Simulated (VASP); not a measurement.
Runs of VASP 6.6.1 on VN. The structure is that of space group Fm-3m (No. 225), or close to it. The cells are those of the table. 

```tsv
task	cell	k mesh	gap on the mesh (eV)	pressure (GPa)	relaxed volume (Å³/atom)
relaxation of cell and atoms	relaxed from a = 2.885 Å, angles 60.0°, 2 atoms	8 × 8 × 8	-	-0.1	8.74
relaxation of cell and atoms	relaxed from a = 2.910 Å, angles 60.0°, 2 atoms	18 × 18 × 18	-	0.0	8.74
single point	a = 2.911 Å, angles 60.0°, 2 atoms	18 × 18 × 18	none	(a)	-
single point	a = 2.885 Å, angles 60.0°, 2 atoms	8 × 8 × 8	none	9.6	-
single point	a = 2.910 Å, angles 60.0°, 2 atoms	8 × 8 × 8	none	0.8	-
```

Alike in all rows: level PBE; potentials or basis VASP PAW PBE potentials, release 64 (V_sv, N); no spin polarisation; cutoff (eV) 600; smearing gaussian 0.1 eV.

Task: Estimate the missing entries.

Result: (a) 0.5.

Caveats: the run has no spin polarisation; the highest band is partly filled, so the run has too few bands (at least some runs); the cell stands under pressure (at least some runs).

A gap of «none» marks levels without a gap at the run's occupations.

Wall-clock times with 2 atoms in the input: PBE single point (3 runs), 12 to 69 s each; PBE cell relaxation (2 runs), 42 s to 1.8 min each. They ran on one MPI rank of Intel Xeon 8259CL. Launch command: `mpirun -np 1 vasp_std > vasp.out`. The times give a sense of scale, and aren't a controlled comparison. The hosts were shared with other jobs.
